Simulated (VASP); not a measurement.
# Al in VASP: single point with PBE

Aim: the single point of Al with PBE.

All numbers are computed with VASP 6.6.1; they aren't measurements. Logs are shortened: lines on timing, memory, paths and dates and some standing lists are left out, and cuts for length are marked.

**1. The cell of the first run**

The cell holds a slab with vacuum, 4 atoms: a = 2.920 Å, b = 2.920 Å, c = 30.133 Å, α = 90.00°, β = 90.00°, γ = 120.00°.

**2. Single point, PBE**

INCAR

```
PREC = Accurate
ENCUT = 400
EDIFF = 1E-6
ISMEAR = 1
SIGMA = 0.1
LREAL = False
LASPH = True
NELM = 120
ALGO = Normal
ISIF = 2
LWAVE = False
LCHARG = False
LDIPOL = True
IDIPOL = 3
DIPOL = 0.5 0.5 0.685
GGA = PE
NBANDS = 14
GGA_COMPAT = False
NELMDL = -8
```

KPOINTS

```
regular mesh
0
Gamma
  15 15 1
```

POSCAR

```
Al
1.0
    1.4602435473      2.5292160153      0.0000000000
   -2.9204870946      0.0000000000      0.0000000000
    0.0000000000      0.0000000000     30.1328597695
Al
4
Direct
    0.0000000000      0.0000000000      0.5716542640
    0.6666666667      0.3333333333      0.6476827068
    0.3333333333      0.6666666667      0.7227015411
    0.0000000000      0.0000000000      0.7988516240
```

Potentials or basis: VASP PAW PBE potentials, release 64 (Al).

Command:

```bash
$ cat potpaw_PBE.64/Al/POTCAR > POTCAR
$ mpirun -np 1 vasp_std > vasp.out
```

OUTCAR:

```text
PREC = Accurate
   ENCUT = 400
   EDIFF = 1E-6
   ISMEAR = 1
   LREAL = False
   LASPH = True
   NELM = 120
   ISIF = 2
   GGA = PE
   NELMDL = -8

 ion  position               nearest neighbor table
   1  0.000  0.000  0.572-   2 2.84   2 2.84   2 2.84
   2  0.667  0.333  0.648-   3 2.82   3 2.82   3 2.82   1 2.84   1 2.84   1 2.84
   3  0.333  0.667  0.723-   2 2.82   2 2.82   2 2.82   4 2.85   4 2.85   4 2.85
   4  0.000  0.000  0.799-   3 2.85   3 2.85   3 2.85

  LATTYP: Found a hexagonal cell.
 ALAT       =     2.9204870946
 C/A-ratio  =    10.3177513866

  Lattice vectors:

 A1 = (   1.4602435473,   2.5292160153,   0.0000000000)
 A2 = (  -2.9204870946,   0.0000000000,   0.0000000000)
 A3 = (   0.0000000000,   0.0000000000,  30.1328597695)

Analysis of symmetry for initial positions (statically):
=====================================================================
 Subroutine PRICEL returns:
 Original cell was already a primitive cell.

 Routine SETGRP: Setting up the symmetry group for a
 hexagonal supercell.

 Subroutine GETGRP returns: Found  6 space group operations
 (whereof  6 operations were pure point group operations)
 out of a pool of 24 trial point group operations.

The static configuration has the point symmetry C_3v.

Analysis of symmetry for dynamics (positions and initial velocities):
=====================================================================
 Subroutine PRICEL returns:
 Original cell was already a primitive cell.

 Routine SETGRP: Setting up the symmetry group for a
 hexagonal supercell.

 Subroutine GETGRP returns: Found  6 space group operations
 (whereof  6 operations were pure point group operations)
 out of a pool of 24 trial point group operations.

The dynamic configuration has the point symmetry C_3v.

 Subroutine INISYM returns: Found  6 space group operations
 (whereof  6 operations are pure point group operations),
 and found     1 'primitive' translations

----------------------------------------------------------------------------------------

                                     Primitive cell

  volume of cell :     222.5777

  direct lattice vectors                    reciprocal lattice vectors
     1.460243547  2.529216015  0.000000000     0.000000000  0.395379435  0.000000000
    -2.920487095  0.000000000  0.000000000    -0.342408635  0.197689718  0.000000000
     0.000000000  0.000000000 30.132859770     0.000000000  0.000000000  0.033186362

  length of vectors
     2.920487095  2.920487095 30.132859770     0.395379435  0.395379435  0.033186362

  position of ions in fractional coordinates (direct lattice)
     0.000000000  0.000000000  0.571654264
     0.666666667  0.333333333  0.647682707
     0.333333333  0.666666667  0.722701541
     0.000000000  0.000000000  0.798851624

  ion indices of the primitive-cell ions
   primitive index   ion index
                 1           1
                 2           2
                 3           3
                 4           4

----------------------------------------------------------------------------------------

 KPOINTS: regular mesh

Automatic generation of k-mesh.
 Grid dimensions read from file:
 generate k-points for:   15   15    1

 Generating k-lattice:

  Cartesian coordinates                     Fractional coordinates (reciprocal lattice)
     0.000000000  0.026358629  0.000000000     0.066666667  0.000000000  0.000000000
    -0.022827242  0.013179315  0.000000000     0.000000000  0.066666667  0.000000000
     0.000000000  0.000000000  0.033186362     0.000000000  0.000000000  1.000000000

  Length of vectors
     0.026358629  0.026358629  0.033186362

  Shift w.r.t. Gamma in fractional coordinates (k-lattice)
     0.000000000  0.000000000  0.000000000

 Subroutine IBZKPT returns following result:
 ===========================================

 Found     27 irreducible k-points:

 Following reciprocal coordinates:
            Coordinates               Weight
  0.000000  0.000000  0.000000      1.000000
  0.066667  0.000000  0.000000      6.000000
  0.133333  0.000000  0.000000      6.000000
  0.200000  0.000000  0.000000      6.000000
  0.266667  0.000000  0.000000      6.000000
  0.333333  0.000000  0.000000      6.000000
[... 16 lines left out ...]
  0.333333  0.200000  0.000000     12.000000
  0.400000  0.200000  0.000000      6.000000
 [... further k-points ...]
   k-points           NKPTS =     27   k-points in BZ     NKDIM =     27   number of bands    NBANDS=     14
   number of dos      NEDOS =    301   number of ions     NIONS =      4
   total plane-waves  NPLWV =  80000
   dimension x,y,z NGX =    20 NGY =   20 NGZ =  200
   dimension x,y,z NGXF=    40 NGYF=   40 NGZF=  400
   ions per type =               4
   NGX,Y,Z   is equivalent  to a cutoff of  11.38, 11.38, 11.03 a.u.
   NGXF,Y,Z  is equivalent  to a cutoff of  22.77, 22.77, 22.07 a.u.
 SYSTEM =  unknown system
   PREC   = accura    normal or accurate (medium, high low for compatibility)
   ISTART =      0    job   : 0-new  1-cont  2-samecut
   ICHARG =      2    charge: 1-file 2-atom 10-const
   ISPIN  =      1    spin polarized calculation?
   LNONCOLLINEAR =      F non collinear calculations
   LSORBIT =      F    spin-orbit coupling
   LASPH  =      T    aspherical Exc in radial PAW
   ENCUT  =  400.0 eV  29.40 Ry    5.42 a.u.   4.76  4.76 49.14*2*pi/ulx,y,z
   NELM   =    120;   NELMIN=  2; NELMDL= -8     # of ELM steps
   EDIFF  = 0.1E-05   stopping-criterion for ELM
   LREAL  =      F    real-space projection
   EDIFFG = 0.1E-04   stopping-criterion for IOM
   NSW    =      0    number of steps for IOM
   IBRION =     -1    ionic relax: 0-MD 1-quasi-New 2-CG
   NFREE  =      0    steps in history (QN), initial steepest desc. (CG)
   ISIF   =      2    stress and relaxation
   ISYM   =      2    0-nonsym 1-usesym 2-fastsym
   POTIM  = 0.5000    time-step for ionic-motion
   TEBEG  =    0.0;   TEEND  =   0.0 temperature during run
   PSTRESS=    0.0 pullay stress
   NELECT =      12.0000    total number of electrons
   NUPDOWN=      -1.0000    fix difference up-down
   EMIN   =  10.00;   EMAX   =-10.00  energy-range for DOS
   EFERMI =   0.00;   METHOD = LEGACY
   ISMEAR =     1;   SIGMA  =   0.10  broadening in eV -4-tet -1-fermi 0-gaus
   EFERMI_NEDOS =   21; number of points for ismear=-14 and -15
   IALGO  =     38    algorithm
   IMIX   =      4    mixing-type and parameters
     AMIX     =   0.40;   BMIX     =  1.00
     AMIX_MAG =   1.60;   BMIX_MAG =  1.00
  volume/ion in A,a.u.               =      55.64       375.51
  Fermi-wavevector in a.u.,A,eV,Ry     =   0.618455  1.168710  5.204045  0.382487
  Thomas-Fermi vector in A             =   1.676903
   LORBIT       =      0    0 simple, 1 ext, 2 COOP (PROOUT), +10 PAW based schemes
   GGA     = PE    functional components
   LHFCALC =     F    Hartree Fock is set to
   AEXX    =    0.0000 exact exchange contribution
   IVDW    =     0    specifies the selected vdW correction
   LEPSILON=     F    determine dielectric tensor
   LRPA    =     F    only Hartree local field effects (RPA)
 non-spin polarized calculation
 Methfessel and Paxton  Order N= 1 SIGMA  =   0.10
  energy-cutoff  :      400.00
  volume of cell :      222.58
 maximum number of plane-waves:      4066
 NGX is ok and might be reduce to    20

 dipolmoment           0.000000      0.000000      0.000033 electrons x Angstroem

 number of electron      12.0000000 magnetization

 dipolmoment           0.000000      0.000000     -0.000068 electrons x Angstroem

 Free energy of the ion-electron system (eV)
  ---------------------------------------------------
  ext. energy  EPLUGINS =         0.00000000
  ---------------------------------------------------
  free energy    TOTEN  =       -14.15560470 eV

  energy without entropy =      -14.15276180  energy(sigma->0) =      -14.15465707

 E-fermi :  -0.3638     XC(G=0):  -3.6974

 val. band max:       -0.3789708604   @ k =   0.0667   0.0000   0.0000
 cond. band min:      -0.3408131671   @ k =   0.2667   0.2000   0.0000
 fundamental gap:      0.0381576932
 Fermi energy:        -0.3638130630

 k-point     1 :       0.0000    0.0000    0.0000
  band No.  band energies     occupation
      1     -11.0186      2.00000
      2      -9.8883      2.00000
      3      -8.2118      2.00000
      4      -5.8645      2.00000
      5      -3.4717      2.00000
      6      -0.4748      2.06618
      7       2.0029      0.00000
      8       3.2374      0.00000
      9       3.5719      0.00000
     10       4.1492      0.00000
     11       4.2448      0.00000
     12       5.4710      0.00000
     13       5.5495      0.00000
     14       7.2757      0.00000

 k-point     2 :       0.0667    0.0000    0.0000
  band No.  band energies     occupation
      1     -10.9160      2.00000
      2      -9.7862      2.00000
      3      -8.1106      2.00000
      4      -5.7634      2.00000
      5      -3.3755      2.00000
      6      -0.3790      1.25331
      7       2.0988      0.00000
      8       3.3386      0.00000
      9       3.6752      0.00000
     10       4.2493      0.00000
     11       4.3467      0.00000
     12       5.5693      0.00000
     13       5.6448      0.00000
     14       7.3277      0.00000

 k-point     3 :       0.1333    0.0000    0.0000
  band No.  band energies     occupation
      1     -10.6086      2.00000
      2      -9.4806      2.00000
      3      -7.8074      2.00000
      4      -5.4607      2.00000
      5      -3.0873      2.00000
      6      -0.0941     -0.00092
      7       2.3791      0.00000
      8       3.6372      0.00000
      9       3.9832      0.00000
     10       4.5356      0.00000
     11       4.6450      0.00000
     12       5.5183      0.00000
     13       5.8916      0.00000
     14       5.9967      0.00000

 k-point     4 :       0.2000    0.0000    0.0000
  band No.  band energies     occupation
      1     -10.0979      2.00000
      2      -8.9727      2.00000
      3      -7.3037      2.00000
      4      -4.9589      2.00000
      5      -2.6084      2.00000
      6       0.3638     -0.00000
      7       2.6826      0.00000
      8       3.3847      0.00000
      9       4.1490      0.00000
     10       4.2673      0.00000
     11       4.5137      0.00000
     12       5.0694      0.00000
     13       5.1939      0.00000
     14       5.7943      0.00000

 k-point     5 :       0.2667    0.0000    0.0000
  band No.  band energies     occupation
      1      -9.3857      2.00000
      2      -8.2647      2.00000
      3      -6.6020      2.00000
      4      -4.2628      2.00000
      5      -1.9452      2.00000
      6       0.6544     -0.00000
      7       1.3368     -0.00000
      8       2.1326      0.00000
      9       3.4095      0.00000
     10       3.8624      0.00000
     11       4.8817      0.00000
[... 276 lines left out ...]
 k-point    22 :       0.2667    0.2000    0.0000
  band No.  band energies     occupation
      1      -7.2700      2.00000
      2      -6.1626      2.00000
      3      -4.5259      2.00000
      4      -2.2764      2.00000
      5      -1.3733      2.00000
      6      -0.3408      0.62190
      7      -0.0450     -0.00006
      8       0.3271     -0.00000
      9       1.0440     -0.00000
     10       1.4950     -0.00000
     11       2.8223      0.00000
     12       3.2466      0.00000
     13       3.8596      0.00000
     14       5.1409      0.00000

 k-point    23 :       0.3333    0.2000    0.0000
  band No.  band energies     occupation
      1      -6.0752      2.00000
      2      -4.9785      2.00000
      3      -3.3832      2.00000
      4      -3.1463      2.00000
      5      -2.0641      2.00000
      6      -1.0125      2.00000
      7      -0.4063      1.65226
      8      -0.2043     -0.04655
      9       0.8981     -0.00000
     10       1.3524     -0.00000
     11       2.0253      0.00000
     12       2.6492      0.00000
     13       4.1195      0.00000
     14       4.3893      0.00000

 k-point    24 :       0.4000    0.2000    0.0000
  band No.  band energies     occupation
      1      -4.7089      2.00000
      2      -4.6819      2.00000
      3      -3.6448      2.00000
      4      -3.6096      2.00000
      5      -2.2066      2.00000
      6      -1.6786      2.00000
      7      -0.4512      2.01340
      8       0.0542     -0.00000
      9       0.6835     -0.00000
     10       1.0789     -0.00000
     11       2.3384      0.00000
     12       2.6119      0.00000
     13       2.8941      0.00000
     14       4.6552      0.00000

 [... further k-points ...]

------------------------ aborting loop because EDIFF is reached ----------------------------------------

 vacuum level on the upper side and lower side of the slab       (xc-potential included)        -0.095        -0.093

  FORCE on cell =-STRESS in cart. coord.  units (eV):
  Direction    XX          YY          ZZ          XY          YZ          ZX
  --------------------------------------------------------------------------------------
  -------------------------------------------------------------------------------------
  Total       -2.0508636     -2.0508636     -0.0353596      0.0000000      0.0000000      0.0000000
  in kB      -14.7626999    -14.7626999     -0.2545287      0.0000000      0.0000000      0.0000000
  external PRESSURE =      -9.9266428 kB  Pullay stress =       0.0000000 kB

 VOLUME and BASIS-vectors are now :
 -----------------------------------------------------------------------------
  energy-cutoff  :      400.00
  volume of cell :      222.58
      direct lattice vectors                 reciprocal lattice vectors
     1.460243547  2.529216015  0.000000000     0.000000000  0.395379435  0.000000000
    -2.920487095  0.000000000  0.000000000    -0.342408635  0.197689718  0.000000000
     0.000000000  0.000000000 30.132859770     0.000000000  0.000000000  0.033186362

 POSITION                                       TOTAL-FORCE (eV/Angst)
 -----------------------------------------------------------------------------------
      0.00000      0.00000     17.22558        -0.000000     -0.000000     -0.003215
      0.00000      1.68614     19.51653         0.000000      0.000000      0.010929
     -1.46024      0.84307     21.77706        -0.000000      0.000000     -0.000274
      0.00000      0.00000     24.07168         0.000000      0.000000     -0.007439
 -----------------------------------------------------------------------------------
    total drift:                               -0.000000     -0.000000      0.000006

  FREE ENERGIE OF THE ION-ELECTRON SYSTEM (eV)
  ---------------------------------------------------
  free  energy   TOTEN  =       -14.1556047007 eV

  energy  without entropy=      -14.1527617966  energy(sigma->0) =      -14.15465707

 vacuum level on the upper side and lower side of the slab         3.491         3.492
```

It took 97 s on 1 thread of Intel Xeon 8481C, shared host; peak memory 0.27 GiB.

Results:

```yaml
Free_energy: -14.1556 eV
Largest_force: 0.011 eV/Å
Band_gap_on_the_k_mesh: zero (bands 6 and 7 overlap by 1.91 eV)
```

Forces in eV/Å, atoms in the order of the input:
```
Al   0.000  0.000 -0.003
Al   0.000  0.000  0.011
Al   0.000  0.000  0.000
Al   0.000  0.000 -0.007
```

Levels at points of the mesh, in eV from the Fermi level:
```csv
k point,band 3,band 4,band 5,band 6,band 7,band 8,band 9,band 10
"(0.00, 0.00, 0.00)",-7.85,-5.50,-3.11,-0.11,2.37,3.60,3.94,4.51
```

The gap in the log of VASP goes by the Fermi energy; the results here count the filled bands.